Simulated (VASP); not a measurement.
# Si (R-3m) in VASP: single point with PBEsol

Aim: the single point of Si with PBEsol.

All numbers are computed with VASP 6.6.1; they aren't measurements. Logs are shortened: lines on timing, memory, paths and dates and some standing lists are left out, and cuts for length are marked.

### 1 The cell of the first run

It takes space group R-3m (No. 166, trigonal). The conventional cell has a = 4.013 Å, b = 4.013 Å, c = 9.229 Å, α = 90.00°, β = 90.00°, γ = 120.00°. Within 3.1 Å of Si (site symmetry 3m) lie 4 Si at 2.36 to 2.43 Å.

### 2 Single point, PBEsol

INCAR

```
PREC = Accurate
ENCUT = 400
EDIFF = 1E-6
ISMEAR = -1
SIGMA = 0.05
LREAL = F
LASPH = T
NELM = 120
ALGO = Normal
ISIF = 2
LWAVE = F
LCHARG = T
GGA = PS
LELF = T
LVHAR = T
NBANDS = 21
GGA_COMPAT = F
```

KPOINTS

```
Automatic mesh
0
Gamma
  6 6 3
```

POSCAR

```
Si
1.0
    2.8377960000     -2.8377960000      0.0000000000
    0.0000000000      2.8377960000     -2.8377960000
    5.3281549554      5.3281549554      5.3281549554
Si
6
Direct
    0.0000000000      0.0000000000      0.9973400000
    0.0000000000      0.0000000000      0.2526600000
    0.3333330000      0.6666670000      0.3306730000
    0.3333330000      0.6666670000      0.5859940000
    0.6666670000      0.3333330000      0.6640060000
    0.6666670000      0.3333330000      0.9193270000
```

Potentials or basis: VASP PAW PBE potentials, release 64 (Si).

Started as:

```bash
> cat potpaw_PBE.64/Si/POTCAR > POTCAR
> mpirun -np 1 vasp_std > vasp.out
```

OUTCAR:

```text
PREC = Accurate
   ENCUT = 400
   EDIFF = 1E-6
   ISMEAR = -1
   LREAL = F
   LASPH = T
   NELM = 120
   ISIF = 2
   GGA = PS

 ion  position               nearest neighbor table
   1  0.000  0.000  0.997-   2 2.36   6 2.43   6 2.43   6 2.43
   2  0.000  0.000  0.253-   1 2.36   3 2.43   3 2.43   3 2.43
   3  0.333  0.667  0.331-   4 2.36   2 2.43   2 2.43   2 2.43
   4  0.333  0.667  0.586-   3 2.36   5 2.43   5 2.43   5 2.43
   5  0.667  0.333  0.664-   6 2.36   4 2.43   4 2.43   4 2.43
   6  0.667  0.333  0.919-   5 2.36   1 2.43   1 2.43   1 2.43

  LATTYP: Found a hexagonal cell.
 ALAT       =     4.0132495904
 C/A-ratio  =     2.2995417766

  Lattice vectors:

 A1 = (   2.8377960000,  -2.8377960000,   0.0000000000)
 A2 = (   0.0000000000,   2.8377960000,  -2.8377960000)
 A3 = (   5.3281549554,   5.3281549554,   5.3281549554)

Analysis of symmetry for initial positions (statically):
=====================================================================
 Subroutine PRICEL returns following result:

  LATTYP: Found a trigonal (rhomboedric) cell.
 ALAT       =     3.8512040764
 COS(alpha) =     0.4570384907

  Lattice vectors:

 A1 = (   2.7219809298,  -0.1158122324,   2.7219809298)
 A2 = (   2.7219809298,   2.7219837676,  -0.1158150702)
 A3 = (  -0.1158069042,   2.7219834202,   2.7219890958)

   3 primitive cells build up your supercell.

 Routine SETGRP: Setting up the symmetry group for a
 hexagonal supercell.

 Subroutine GETGRP returns: Found 12 space group operations
 (whereof  6 operations were pure point group operations)
 out of a pool of 24 trial point group operations.

The static configuration has the point symmetry C_3v.
 The point group associated with its full space group is D_3d.

Analysis of symmetry for dynamics (positions and initial velocities):
=====================================================================
 Subroutine PRICEL returns following result:

  LATTYP: Found a trigonal (rhomboedric) cell.
 ALAT       =     3.8512040764
 COS(alpha) =     0.4570384907

  Lattice vectors:

 A1 = (   2.7219809298,  -0.1158122324,   2.7219809298)
 A2 = (   2.7219809298,   2.7219837676,  -0.1158150702)
 A3 = (  -0.1158069042,   2.7219834202,   2.7219890958)

   3 primitive cells build up your supercell.

 Routine SETGRP: Setting up the symmetry group for a
 hexagonal supercell.

 Subroutine GETGRP returns: Found 12 space group operations
 (whereof  6 operations were pure point group operations)
 out of a pool of 24 trial point group operations.

The dynamic configuration has the point symmetry C_3v.
 The point group associated with its full space group is D_3d.

 Subroutine INISYM returns: Found 12 space group operations
 (whereof  6 operations are pure point group operations),
 and found     3 'primitive' translations

----------------------------------------------------------------------------------------

                                     Primitive cell

  volume of cell :      42.9080

  direct lattice vectors                    reciprocal lattice vectors
     2.721980930 -0.115812232  2.721980930     0.180023497 -0.172363708  0.180022440
     2.721980930  2.721983768 -0.115815070     0.180022792  0.180022792 -0.172363355
    -0.115806904  2.721983420  2.721989096    -0.172363355  0.180022792  0.180022792

  length of vectors
     3.851204076  3.851206167  3.851211448     0.307450461  0.307450057  0.307450057

  position of ions in fractional coordinates (direct lattice)
     0.997340000  0.997340000  0.997340000
     0.252660000  0.252660000  0.252660000

  ion indices of the primitive-cell ions
   primitive index   ion index
                 1           1
                 2           2

----------------------------------------------------------------------------------------

 KPOINTS: Automatic mesh

Automatic generation of k-mesh.
 Grid dimensions read from file:
 generate k-points for:    6    6    3

 Generating k-lattice:

  Cartesian coordinates                     Fractional coordinates (reciprocal lattice)
     0.039154016 -0.019577008 -0.019577008     0.166666667  0.000000000  0.000000000
     0.019577008  0.019577008 -0.039154016     0.000000000  0.166666667  0.000000000
     0.020853581  0.020853581  0.020853581     0.000000000  0.000000000  0.333333333

  Length of vectors
     0.047953681  0.047953681  0.036119462

  Shift w.r.t. Gamma in fractional coordinates (k-lattice)
     0.000000000  0.000000000  0.000000000

 Subroutine IBZKPT returns following result:
 ===========================================

 Found     17 irreducible k-points:

 Following reciprocal coordinates:
            Coordinates               Weight
  0.000000  0.000000  0.000000      1.000000
  0.166667  0.000000  0.000000      6.000000
  0.333333  0.000000  0.000000      6.000000
  0.500000  0.000000  0.000000      3.000000
  0.166667  0.166667  0.000000      6.000000
  0.333333  0.166667  0.000000     12.000000
[... 9 lines left out ...]
 -0.166667  0.500000  0.333333     12.000000
  0.333333  0.333333  0.333333      4.000000
   k-points           NKPTS =     17   k-points in BZ     NKDIM =     17   number of bands    NBANDS=     21
   number of dos      NEDOS =    301   number of ions     NIONS =      6
   total plane-waves  NPLWV =  47040
   dimension x,y,z NGX =    28 NGY =   28 NGZ =   60
   dimension x,y,z NGXF=    56 NGYF=   56 NGZF=  120
   ions per type =               6
   NGX,Y,Z   is equivalent  to a cutoff of  11.60, 11.60, 10.81 a.u.
   NGXF,Y,Z  is equivalent  to a cutoff of  23.20, 23.20, 21.62 a.u.
 SYSTEM =  unknown system
   PREC   = accura    normal or accurate (medium, high low for compatibility)
   ISTART =      0    job   : 0-new  1-cont  2-samecut
   ICHARG =      2    charge: 1-file 2-atom 10-const
   ISPIN  =      1    spin polarized calculation?
   LNONCOLLINEAR =      F non collinear calculations
   LSORBIT =      F    spin-orbit coupling
   LASPH  =      T    aspherical Exc in radial PAW
   ENCUT  =  400.0 eV  29.40 Ry    5.42 a.u.   6.54  6.54 15.05*2*pi/ulx,y,z
   NELM   =    120;   NELMIN=  2; NELMDL= -5     # of ELM steps
   EDIFF  = 0.1E-05   stopping-criterion for ELM
   LREAL  =      F    real-space projection
   EDIFFG = 0.1E-04   stopping-criterion for IOM
   NSW    =      0    number of steps for IOM
   IBRION =     -1    ionic relax: 0-MD 1-quasi-New 2-CG
   NFREE  =      0    steps in history (QN), initial steepest desc. (CG)
   ISIF   =      2    stress and relaxation
   ISYM   =      2    0-nonsym 1-usesym 2-fastsym
   POTIM  = 0.5000    time-step for ionic-motion
   TEBEG  =    0.0;   TEEND  =   0.0 temperature during run
   PSTRESS=    0.0 pullay stress
   NELECT =      24.0000    total number of electrons
   NUPDOWN=      -1.0000    fix difference up-down
   EMIN   =  10.00;   EMAX   =-10.00  energy-range for DOS
   EFERMI =   0.00;   METHOD = LEGACY
   ISMEAR =    -1;   SIGMA  =   0.05  broadening in eV -4-tet -1-fermi 0-gaus
   EFERMI_NEDOS =   21; number of points for ismear=-14 and -15
   IALGO  =     38    algorithm
   IMIX   =      4    mixing-type and parameters
     AMIX     =   0.40;   BMIX     =  1.00
     AMIX_MAG =   1.60;   BMIX_MAG =  1.00
  volume/ion in A,a.u.               =      21.45       144.78
  Fermi-wavevector in a.u.,A,eV,Ry     =   0.935244  1.767356 11.900771  0.874682
  Thomas-Fermi vector in A             =   2.062132
   LORBIT       =      0    0 simple, 1 ext, 2 COOP (PROOUT), +10 PAW based schemes
   GGA     = PS    functional components
   LHFCALC =     F    Hartree Fock is set to
   AEXX    =    0.0000 exact exchange contribution
   IVDW    =     0    specifies the selected vdW correction
   LEPSILON=     F    determine dielectric tensor
   LRPA    =     F    only Hartree local field effects (RPA)
 non-spin polarized calculation
  energy-cutoff  :      400.00
  volume of cell :      128.72
 maximum number of plane-waves:      2364
 NGX is ok and might be reduce to    28
   NGX = 13   NGY = 13   NGZ = 31

 number of electron      23.9999999 magnetization

 Free energy of the ion-electron system (eV)
  ---------------------------------------------------
  ext. energy  EPLUGINS =         0.00000000
  ---------------------------------------------------
  free energy    TOTEN  =       -34.16051204 eV

  energy without entropy =      -34.15868846  energy(sigma->0) =      -34.15960025

 E-fermi :   5.4338     XC(G=0):  -9.2932

 val. band max:        5.4061770564   @ k =   0.0000   0.0000   0.0000
 cond. band min:       5.5397154657   @ k =   0.5000   0.0000   0.0000
 fundamental gap:      0.1335384094
 Fermi energy:         5.4338284118

 k-point     1 :       0.0000    0.0000    0.0000
  band No.  band energies     occupation
      1      -6.4135      2.00000
      2      -4.9634      2.00000
      3      -4.9633      2.00000
      4       0.2237      2.00000
      5       0.2237      2.00000
      6       3.8745      2.00000
[... 13 lines left out ...]
     20       8.3657      0.00000
     21       8.3695      0.00000

 k-point     2 :       0.1667    0.0000    0.0000
  band No.  band energies     occupation
      1      -6.1240      2.00000
      2      -4.6935      2.00000
      3      -4.6789      2.00000
      4       0.1419      2.00000
      5       0.1493      2.00000
      6       2.1272      2.00000
[... 13 lines left out ...]
     20       8.8486      0.00000
     21       9.4872      0.00000

 k-point     3 :       0.3333    0.0000    0.0000
  band No.  band energies     occupation
      1      -5.2929      2.00000
      2      -4.0461      2.00000
      3      -3.8351      2.00000
      4      -0.9806      2.00000
      5      -0.8753      2.00000
      6       0.5142      2.00000
[... 13 lines left out ...]
     20      10.0469      0.00000
     21      10.9337      0.00000
[... 289 lines left out ...]
 k-point    16 :      -0.1667    0.5000    0.3333
  band No.  band energies     occupation
      1      -4.4570      2.00000
      2      -3.8718      2.00000
      3      -3.1053      2.00000
      4      -1.6503      2.00000
      5      -0.9760      2.00000
      6      -0.9616      2.00000
[... 13 lines left out ...]
     20      10.4151      0.00000
     21      10.8335      0.00000

 k-point    17 :       0.3333    0.3333    0.3333
  band No.  band energies     occupation
      1      -3.4759      2.00000
      2      -3.4759      2.00000
      3      -3.4758      2.00000
      4      -1.5010      2.00000
      5      -1.5010      2.00000
      6      -1.5009      2.00000
[... 13 lines left out ...]
     20      10.5017      0.00000
     21      10.5017      0.00000

------------------------ aborting loop because EDIFF is reached ----------------------------------------

  FORCE on cell =-STRESS in cart. coord.  units (eV):
  Direction    XX          YY          ZZ          XY          YZ          ZX
  --------------------------------------------------------------------------------------
  -------------------------------------------------------------------------------------
  Total       -4.3020294     -4.3020294     -4.3020294      2.1868306      2.1868306      2.1868306
  in kB      -53.5455653    -53.5455653    -53.5455653     27.2185688     27.2185688     27.2185688
  external PRESSURE =     -53.5455653 kB  Pullay stress =       0.0000000 kB

 VOLUME and BASIS-vectors are now :
 -----------------------------------------------------------------------------
  energy-cutoff  :      400.00
  volume of cell :      128.72
      direct lattice vectors                 reciprocal lattice vectors
     2.837796000 -2.837796000  0.000000000     0.234924098 -0.117462049 -0.117462049
     0.000000000  2.837796000 -2.837796000     0.117462049  0.117462049 -0.234924098
     5.328154955  5.328154955  5.328154955     0.062560743  0.062560743  0.062560743

 POSITION                                       TOTAL-FORCE (eV/Angst)
 -----------------------------------------------------------------------------------
      5.31398      5.31398      5.31398        -0.007586     -0.007586     -0.007586
      1.34621      1.34621      1.34621         0.007586      0.007586      0.007586
      2.70781      2.70781     -0.12999        -0.007586     -0.007586     -0.007586
      4.06820      4.06820      1.23040         0.007586      0.007586      0.007586
      5.42979      2.59199      2.59200        -0.007586     -0.007586     -0.007586
      6.79018      3.95238      3.95239         0.007586      0.007586      0.007586
 -----------------------------------------------------------------------------------
    total drift:                               -0.000000     -0.000000     -0.000000

  FREE ENERGIE OF THE ION-ELECTRON SYSTEM (eV)
  ---------------------------------------------------
  free  energy   TOTEN  =       -34.1605120377 eV

  energy  without entropy=      -34.1586884599  energy(sigma->0) =      -34.15960025
```

It took 34 s on 1 thread of Intel Xeon (Emerald Rapids), shared host; peak memory 0.19 GiB.

What came out:

* Free energy: -34.1605 eV
* Pressure: -5.4 GPa
* Largest force: 0.013 eV/Å
* Band gap on the k mesh: 0.13 eV

Forces in eV/Å, atoms in the order of the input:
```
Si  -0.008 -0.008 -0.008
Si   0.008  0.008  0.008
Si  -0.008 -0.008 -0.008
Si   0.008  0.008  0.008
Si  -0.008 -0.008 -0.008
Si   0.008  0.008  0.008
```

Caveat: the cell stands under tension; the PAW data sets were made with another functional, which shifts forces and pressure a little. A k mesh can miss the band edges.
